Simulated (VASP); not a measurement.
# Ti (Im-3m) in VASP: a series of runs

Ti is run at these levels: r2SCAN; tasks: single point, relaxation of volume and atoms at fixed shape.

All numbers are computed with VASP 6.6.1; they aren't measurements. Logs are shortened: lines on timing, memory, paths and dates and some standing lists are left out, and cuts for length are marked.

## 1. The cell of the first run

The structure is cubic, space group Im-3m (No. 229). The conventional cell has a = 3.257 Å, b = 3.257 Å, c = 3.257 Å, α = 90.00°, β = 90.00°, γ = 90.00°. Within 3.7 Å of Ti (site symmetry m-3m) lie 14 Ti at 2.82 to 3.26 Å.

This isn't the form of Ti at room conditions, which is hcp.

## 2. Single point, r2SCAN

POSCAR reads:

```
Ti
1.0
    3.2570979326      0.0000000000      0.0000000000
    0.0000000000      3.2570979326      0.0000000000
    0.0000000000      0.0000000000      3.2570979326
Ti
2
Direct
    0.0000000000      0.0000000000      0.0000000000
    0.5000000000      0.5000000000      0.5000000000
```

INCAR.step1 reads:

```
ALGO = Normal
EDIFF = 1E-5
ENCUT = 550
GGA = PE
GGA_COMPAT = False
ISMEAR = -1
LASPH = True
LCHARG = False
LREAL = False
LWAVE = True
NBANDS = 19
NELM = 120
PREC = Accurate
SIGMA = 0.1
```

INCAR.step2 reads:

```
ALGO = Normal
EDIFF = 1E-6
ENCUT = 550
GGA_COMPAT = False
ISIF = 2
ISMEAR = -1
ISTART = 1
LASPH = True
LCHARG = False
LMIXTAU = True
LREAL = False
LWAVE = False
METAGGA = R2SCAN
NBANDS = 19
NELM = 120
PREC = Accurate
SIGMA = 0.1
```

KPOINTS reads:

```
k-points
0
Gamma
  7 7 7
```

Potentials or basis: VASP PAW PBE potentials, release 64 (Ti_sv).

Started as:

```bash
> cat potpaw_PBE.64/Ti_sv/POTCAR > POTCAR
> cp INCAR.step1 INCAR
> mpirun -np 1 vasp_std > vasp.out
> cp INCAR.step2 INCAR
> mpirun -np 1 vasp_std > vasp.out
```

OUTCAR:

```text
EDIFF = 1E-6
   ENCUT = 550
   ISIF = 2
   ISMEAR = -1
   ISTART = 1
   LASPH = True
   LREAL = False
   METAGGA = R2SCAN
   NELM = 120
   PREC = Accurate

 ion  position               nearest neighbor table
   1  0.000  0.000  0.000-   2 2.82   2 2.82   2 2.82   2 2.82   2 2.82   2 2.82   2 2.82   2 2.82

   2  0.500  0.500  0.500-   1 2.82   1 2.82   1 2.82   1 2.82   1 2.82   1 2.82   1 2.82   1 2.82

  LATTYP: Found a simple cubic cell.
 ALAT       =     3.2570979326

  Lattice vectors:

 A1 = (   3.2570979326,   0.0000000000,   0.0000000000)
 A2 = (   0.0000000000,   3.2570979326,   0.0000000000)
 A3 = (   0.0000000000,   0.0000000000,   3.2570979326)

Analysis of symmetry for initial positions (statically):
=====================================================================
 Subroutine PRICEL returns following result:

  LATTYP: Found a body centered cubic cell.
 ALAT       =     3.2570979326

  Lattice vectors:

 A1 = (   1.6285489663,   1.6285489663,  -1.6285489663)
 A2 = (  -1.6285489663,   1.6285489663,   1.6285489663)
 A3 = (   1.6285489663,  -1.6285489663,   1.6285489663)

   2 primitive cells build up your supercell.

 Routine SETGRP: Setting up the symmetry group for a
 simple cubic supercell.

 Subroutine GETGRP returns: Found 48 space group operations
 (whereof 48 operations were pure point group operations)
 out of a pool of 48 trial point group operations.

The static configuration has the point symmetry O_h .

Analysis of symmetry for dynamics (positions and initial velocities):
=====================================================================
 Subroutine PRICEL returns following result:

  LATTYP: Found a body centered cubic cell.
 ALAT       =     3.2570979326

  Lattice vectors:

 A1 = (   1.6285489663,   1.6285489663,  -1.6285489663)
 A2 = (  -1.6285489663,   1.6285489663,   1.6285489663)
 A3 = (   1.6285489663,  -1.6285489663,   1.6285489663)

   2 primitive cells build up your supercell.

 Routine SETGRP: Setting up the symmetry group for a
 simple cubic supercell.

 Subroutine GETGRP returns: Found 48 space group operations
 (whereof 48 operations were pure point group operations)
 out of a pool of 48 trial point group operations.

The dynamic configuration has the point symmetry O_h .

 Subroutine INISYM returns: Found 48 space group operations
 (whereof 48 operations are pure point group operations),
 and found     2 'primitive' translations

----------------------------------------------------------------------------------------

                                     Primitive cell

  volume of cell :      17.2768

  direct lattice vectors                    reciprocal lattice vectors
     1.628548966  1.628548966 -1.628548966     0.307021778  0.307021778  0.000000000
    -1.628548966  1.628548966  1.628548966    -0.000000000  0.307021778  0.307021778
     1.628548966 -1.628548966  1.628548966     0.307021778  0.000000000  0.307021778

  length of vectors
     2.820729552  2.820729552  2.820729552     0.434194363  0.434194363  0.434194363

  position of ions in fractional coordinates (direct lattice)
     0.000000000  0.000000000  0.000000000

  ion indices of the primitive-cell ions
   primitive index   ion index
                 1           1

----------------------------------------------------------------------------------------

 KPOINTS: k-points

Automatic generation of k-mesh.
 Grid dimensions read from file:
 generate k-points for:    7    7    7

 Generating k-lattice:

  Cartesian coordinates                     Fractional coordinates (reciprocal lattice)
     0.043860254  0.000000000  0.000000000     0.142857143  0.000000000  0.000000000
     0.000000000  0.043860254  0.000000000     0.000000000  0.142857143  0.000000000
     0.000000000  0.000000000  0.043860254     0.000000000  0.000000000  0.142857143

  Length of vectors
     0.043860254  0.043860254  0.043860254

  Shift w.r.t. Gamma in fractional coordinates (k-lattice)
     0.000000000  0.000000000  0.000000000

 Subroutine IBZKPT returns following result:
 ===========================================

 Found     20 irreducible k-points:

 Following reciprocal coordinates:
            Coordinates               Weight
  0.000000  0.000000  0.000000      1.000000
  0.142857  0.000000  0.000000      6.000000
  0.285714  0.000000  0.000000      6.000000
  0.428571  0.000000  0.000000      6.000000
  0.142857  0.142857  0.000000     12.000000
  0.285714  0.142857  0.000000     24.000000
[... 12 lines left out ...]
  0.428571  0.428571  0.285714     24.000000
  0.428571  0.428571  0.428571      8.000000
   k-points           NKPTS =     20   k-points in BZ     NKDIM =     20   number of bands    NBANDS=     19
   number of dos      NEDOS =    301   number of ions     NIONS =      2
   total plane-waves  NPLWV =  21952
   dimension x,y,z NGX =    28 NGY =   28 NGZ =   28
   dimension x,y,z NGXF=    56 NGYF=   56 NGZF=   56
   ions per type =               2
   NGX,Y,Z   is equivalent  to a cutoff of  14.29, 14.29, 14.29 a.u.
   NGXF,Y,Z  is equivalent  to a cutoff of  28.58, 28.58, 28.58 a.u.
 SYSTEM =  unknown system
   PREC   = accura    normal or accurate (medium, high low for compatibility)
   ISTART =      1    job   : 0-new  1-cont  2-samecut
   ICHARG =      0    charge: 1-file 2-atom 10-const
   ISPIN  =      1    spin polarized calculation?
   LNONCOLLINEAR =      F non collinear calculations
   LSORBIT =      F    spin-orbit coupling
   LASPH  =      T    aspherical Exc in radial PAW
   ENCUT  =  550.0 eV  40.42 Ry    6.36 a.u.   6.23  6.23  6.23*2*pi/ulx,y,z
   NELM   =    120;   NELMIN=  2; NELMDL=  0     # of ELM steps
   EDIFF  = 0.1E-05   stopping-criterion for ELM
   LREAL  =      F    real-space projection
[... 7 lines left out ...]
   TEBEG  =    0.0;   TEEND  =   0.0 temperature during run
   PSTRESS=    0.0 pullay stress
   NELECT =      24.0000    total number of electrons
   NUPDOWN=      -1.0000    fix difference up-down
   EMIN   =  10.00;   EMAX   =-10.00  energy-range for DOS
   EFERMI =   0.00;   METHOD = LEGACY
   ISMEAR =    -1;   SIGMA  =   0.10  broadening in eV -4-tet -1-fermi 0-gaus
   EFERMI_NEDOS =   21; number of points for ismear=-14 and -15
   IALGO  =     38    algorithm
   IMIX   =      4    mixing-type and parameters
     AMIX     =   0.40;   BMIX     =  1.00
     AMIX_MAG =   1.60;   BMIX_MAG =  1.00
  volume/ion in A,a.u.               =      17.28       116.59
  Fermi-wavevector in a.u.,A,eV,Ry     =   1.449821  2.739765 28.599192  2.101981
  Thomas-Fermi vector in A             =   2.567504
   LORBIT       =      0    0 simple, 1 ext, 2 COOP (PROOUT), +10 PAW based schemes
   METAGGA = R2SCAN    functional components
   LHFCALC =     F    Hartree Fock is set to
   AEXX    =    0.0000 exact exchange contribution
   IVDW    =     0    specifies the selected vdW correction
   LEPSILON=     F    determine dielectric tensor
   LRPA    =     F    only Hartree local field effects (RPA)
 non-spin polarized calculation
  energy-cutoff  :      550.00
  volume of cell :       34.55
 maximum number of plane-waves:      1021
 NGX is ok and might be reduce to    28

 number of electron      23.9999996 magnetization

 Free energy of the ion-electron system (eV)
  ---------------------------------------------------
  ext. energy  EPLUGINS =         0.00000000
  ---------------------------------------------------
  free energy    TOTEN  =       -25.70630735 eV

  energy without entropy =      -25.56527746  energy(sigma->0) =      -25.63579241

 E-fermi :   8.1805     XC(G=0): -12.4275

 val. band max:        8.1002071760   @ k =   0.4286   0.1429   0.1429
 cond. band min:       8.2124319639   @ k =   0.2857   0.2857   0.1429
 fundamental gap:      0.1122247878
 Fermi energy:         8.1805147361

 k-point     1 :       0.0000    0.0000    0.0000
  band No.  band energies     occupation
      1     -50.7261      2.00000
      2     -50.4897      2.00000
      3     -26.0023      2.00000
      4     -26.0023      2.00000
      5     -26.0023      2.00000
      6     -25.5235      2.00000
[... 11 lines left out ...]
     18      12.3235      0.00000
     19      12.3235      0.00000

 k-point     2 :       0.1429    0.0000    0.0000
  band No.  band energies     occupation
      1     -50.7125      2.00000
      2     -50.4994      2.00000
      3     -26.0040      2.00000
      4     -25.9771      2.00000
      5     -25.9771      2.00000
      6     -25.5736      2.00000
[... 11 lines left out ...]
     18      11.7204      0.00000
     19      12.1552      0.00000

 k-point     3 :       0.2857    0.0000    0.0000
  band No.  band energies     occupation
      1     -50.6754      2.00000
      2     -50.5278      2.00000
      3     -25.9949      2.00000
      4     -25.9073      2.00000
      5     -25.9073      2.00000
      6     -25.6987      2.00000
[... 11 lines left out ...]
     18      11.5103      0.00000
     19      11.6962      0.00000

 k-point     4 :       0.4286    0.0000    0.0000
  band No.  band energies     occupation
      1     -50.6244      2.00000
      2     -50.5717      2.00000
      3     -25.9455      2.00000
      4     -25.8402      2.00000
      5     -25.8085      2.00000
      6     -25.8085      2.00000
[... 11 lines left out ...]
     18      11.0634      0.00000
     19      11.8233      0.00000

 k-point     5 :       0.1429    0.1429    0.0000
  band No.  band energies     occupation
      1     -50.7000      2.00000
      2     -50.5079      2.00000
      3     -26.0459      2.00000
      4     -25.9541      2.00000
      5     -25.9158      2.00000
      6     -25.6614      2.00000
[... 11 lines left out ...]
     18      11.1685      0.00000
     19      12.3902      0.00000
[... 246 lines left out ...]
      2     -50.5592      2.00000
      3     -26.0422      2.00000
      4     -26.0224      2.00000
      5     -26.0224      2.00000
      6     -25.6380      2.00000
[... 11 lines left out ...]
     18      11.3386      0.00000
     19      12.5209      0.00000

 k-point    18 :       0.4286    0.2857    0.2857
  band No.  band energies     occupation
      1     -50.5945      2.00000
      2     -50.5739      2.00000
      3     -26.0900      2.00000
      4     -26.0877      2.00000
      5     -25.8962      2.00000
      6     -25.7589      2.00000
[... 11 lines left out ...]
     18      11.5248      0.00000
     19      13.4352      0.00000

 k-point    19 :       0.4286    0.4286    0.2857
  band No.  band energies     occupation
      1     -50.5841      2.00000
      2     -50.5767      2.00000
      3     -26.0961      2.00000
      4     -26.0856      2.00000
      5     -25.8673      2.00000
      6     -25.7909      2.00000
[... 11 lines left out ...]
     18      11.5164      0.00000
     19      14.3175      0.00000

 k-point    20 :       0.4286    0.4286    0.4286
  band No.  band energies     occupation
      1     -50.5780      2.00000
      2     -50.5753      2.00000
      3     -26.0131      2.00000
      4     -25.9446      2.00000
      5     -25.9446      2.00000
      6     -25.7906      2.00000
[... 11 lines left out ...]
     18      11.5016      0.00000
     19      15.5847      0.00000

------------------------ aborting loop because EDIFF is reached ----------------------------------------

  FORCE on cell =-STRESS in cart. coord.  units (eV):
  Direction    XX          YY          ZZ          XY          YZ          ZX
  --------------------------------------------------------------------------------------
  -------------------------------------------------------------------------------------
  Total        0.0904851      0.0904851      0.0904851     -0.0000000      0.0000000      0.0000000
  in kB        4.1956112      4.1956112      4.1956112     -0.0000000      0.0000000      0.0000000
  external PRESSURE =       4.1956112 kB  Pullay stress =       0.0000000 kB

 VOLUME and BASIS-vectors are now :
 -----------------------------------------------------------------------------
  energy-cutoff  :      550.00
  volume of cell :       34.55
      direct lattice vectors                 reciprocal lattice vectors
     3.257097933  0.000000000  0.000000000     0.307021778  0.000000000  0.000000000
     0.000000000  3.257097933  0.000000000     0.000000000  0.307021778  0.000000000
     0.000000000  0.000000000  3.257097933     0.000000000  0.000000000  0.307021778

 POSITION                                       TOTAL-FORCE (eV/Angst)
 -----------------------------------------------------------------------------------
      0.00000      0.00000      0.00000        -0.000000      0.000000     -0.000000
      1.62855      1.62855      1.62855         0.000000     -0.000000      0.000000
 -----------------------------------------------------------------------------------
    total drift:                                0.000000      0.000000      0.000000

  FREE ENERGIE OF THE ION-ELECTRON SYSTEM (eV)
  ---------------------------------------------------
  free  energy   TOTEN  =       -25.7063073535 eV

  energy  without entropy=      -25.5652774625  energy(sigma->0) =      -25.63579241
```

It took 66 s on 1 thread of Intel Xeon 8481C, shared host; peak memory 0.16 GiB.

What came out:

```yaml
Free_energy: -25.7063 eV
Pressure: 0.4 GPa
Band_gap_on_the_k_mesh: zero (bands 12 and 13 overlap by 1.73 eV)
```

Levels at points of the mesh, in eV from the Fermi level:
```csv
k point,band 8,band 9,band 10,band 11,band 12,band 13,band 14,band 15
"(0.00, 0.00, 0.00)",-33.70,-6.35,-2.29,-2.29,1.14,1.14,1.14,2.93
```

Caveat: the PAW data sets were made with another functional, which shifts forces and pressure a little.

## 3. Relaxation of volume and atoms at fixed shape, r2SCAN

This run uses another cell than the first one, of 17.64 Å³/atom.

POSCAR reads:

```
Ti
1.0
    3.2800000000      0.0000000000      0.0000000000
    0.0000000000      3.2800000000      0.0000000000
    0.0000000000      0.0000000000      3.2800000000
Ti
2
Direct
    0.0000000000      0.0000000000      0.0000000000
    0.5000000000      0.5000000000      0.5000000000
```

INCAR.step1 reads:

```
ALGO = Normal
EDIFF = 1E-5
EDIFFG = -0.005
ENCUT = 550
GGA = PE
GGA_COMPAT = F
IBRION = 2
ISIF = 3
ISMEAR = -1
LASPH = T
LCHARG = F
LREAL = F
LWAVE = T
NELM = 120
NELMIN = 4
NSW = 100
PREC = Accurate
SIGMA = 0.1
```

INCAR.step2 reads:

```
ALGO = Normal
EDIFF = 1E-7
EDIFFG = -0.02
ENCUT = 550
GGA_COMPAT = F
IBRION = 2
ISIF = 8
ISMEAR = -1
ISTART = 1
LASPH = T
LCHARG = F
LMIXTAU = T
LREAL = F
LWAVE = F
METAGGA = R2SCAN
NELM = 120
NELMIN = 4
NSW = 50
PREC = Accurate
SIGMA = 0.1
```

KPOINTS is that of step 2.

Potentials or basis: VASP PAW PBE potentials, release 64 (Ti_sv).

Started as:

```bash
> cat potpaw_PBE.64/Ti_sv/POTCAR > POTCAR
> cp INCAR.step1 INCAR
> mpirun -np 1 vasp_std > vasp.out
> cp INCAR.step2 INCAR
> mpirun -np 1 vasp_std > vasp.out
```

OUTCAR:

```text
EDIFF = 1E-7
   EDIFFG = -0.02
   ENCUT = 550
   IBRION = 2
   ISIF = 8
   ISMEAR = -1
   ISTART = 1
   LASPH = T
   LREAL = F
   METAGGA = R2SCAN
   NELM = 120
   NELMIN = 4
   NSW = 50
   PREC = Accurate

 ion  position               nearest neighbor table
   1  0.000  0.000  0.000-   2 2.84   2 2.84   2 2.84   2 2.84   2 2.84   2 2.84   2 2.84   2 2.84

   2  0.500  0.500  0.500-   1 2.84   1 2.84   1 2.84   1 2.84   1 2.84   1 2.84   1 2.84   1 2.84

  LATTYP: Found a simple cubic cell.
 ALAT       =     3.2800000000

  Lattice vectors:

 A1 = (   3.2800000000,   0.0000000000,   0.0000000000)
 A2 = (   0.0000000000,   3.2800000000,   0.0000000000)
 A3 = (   0.0000000000,   0.0000000000,   3.2800000000)
[... 195 lines left out ...]
  --------------------------------------------------------------------------------------
  -------------------------------------------------------------------------------------
  Total       -0.4118839     -0.4118839     -0.4118839      0.0000000     -0.0000000      0.0000000
  in kB      -18.7009564    -18.7009564    -18.7009564      0.0000000     -0.0000000      0.0000000
  external PRESSURE =     -18.7009564 kB  Pullay stress =       0.0000000 kB
[... 59 lines left out ...]
--------------------------------------- Ionic step        3  -------------------------------------------

 number of electron      23.9999995 magnetization

 Free energy of the ion-electron system (eV)
  ---------------------------------------------------
  ext. energy  EPLUGINS =         0.00000000
  ---------------------------------------------------
  free energy    TOTEN  =       -25.70668419 eV

  energy without entropy =      -25.56509471  energy(sigma->0) =      -25.63588945

 E-fermi :   8.1396     XC(G=0): -12.4069

 val. band max:        8.0616594169   @ k =   0.4286   0.1429   0.1429
 cond. band min:       8.1730772349   @ k =   0.2857   0.2857   0.1429
 fundamental gap:      0.1114178179
 Fermi energy:         8.1395774673

 k-point     1 :       0.0000    0.0000    0.0000
  band No.  band energies     occupation
      1     -50.7761      2.00000
      2     -50.5433      2.00000
      3     -26.0507      2.00000
      4     -26.0507      2.00000
      5     -26.0507      2.00000
      6     -25.5776      2.00000
[... 398 lines left out ...]
  FREE ENERGIE OF THE ION-ELECTRON SYSTEM (eV)
  ---------------------------------------------------
  free  energy   TOTEN  =       -25.7066841929 eV

  energy  without entropy=      -25.5650947110  energy(sigma->0) =      -25.63588945

 reached required accuracy - stopping structural energy minimisation
```

It took 4.3 min on 1 thread of Intel Xeon (Emerald Rapids), shared host; peak memory 0.17 GiB.

Results:

| Property | Result |
| --- | --- |
| Free energy | -25.7067 eV |
| Relaxed volume | 17.34 Å³/atom |
| Relaxed cell | a = 3.261 Å, b = 3.261 Å, c = 3.261 Å, α = 90.00°, β = 90.00°, γ = 90.00° |
| Space group after relaxing (to 0.1 Å) | Im-3m (No. 229) |
| Energy gained by relaxing | 1.8 meV/atom |
| Ionic steps | 3 |
| Pressure after relaxing | 0.0 GPa |
| Band gap on the k mesh | zero (bands 12 and 13 overlap by 1.72 eV) |

The path:
| step | energy change (eV) | largest force (eV/Å) | pressure (GPa) | volume (Å³) |
| --- | --- | --- | --- | --- |
| 1 | 0.0000 | 0.0000 | -1.87 | 35.29 |
| 2 | -0.0015 | 0.0000 | 1.48 | 34.25 |
| 3 | -0.0035 | 0.0000 | 0.01 | 34.69 |

Final structure:
```
CELL_PARAMETERS angstrom
3.26137 0.00000 0.00000
0.00000 3.26137 0.00000
0.00000 0.00000 3.26137
ATOMIC_POSITIONS crystal
Ti 0.00000 0.00000 0.00000
Ti 0.50000 0.50000 0.50000
```

Levels at points of the mesh, in eV from the Fermi level:
```
           k point  band 8  band 9  band 10  band 11  band 12  band 13  band 14  band 15
(0.00, 0.00, 0.00)  -33.72   -6.35    -2.28    -2.28     1.14     1.14     1.14     2.92
```

Caveat: the PAW data sets were made with another functional, which shifts forces and pressure a little.

The gap in the log of VASP goes by the Fermi energy; the results here count the filled bands.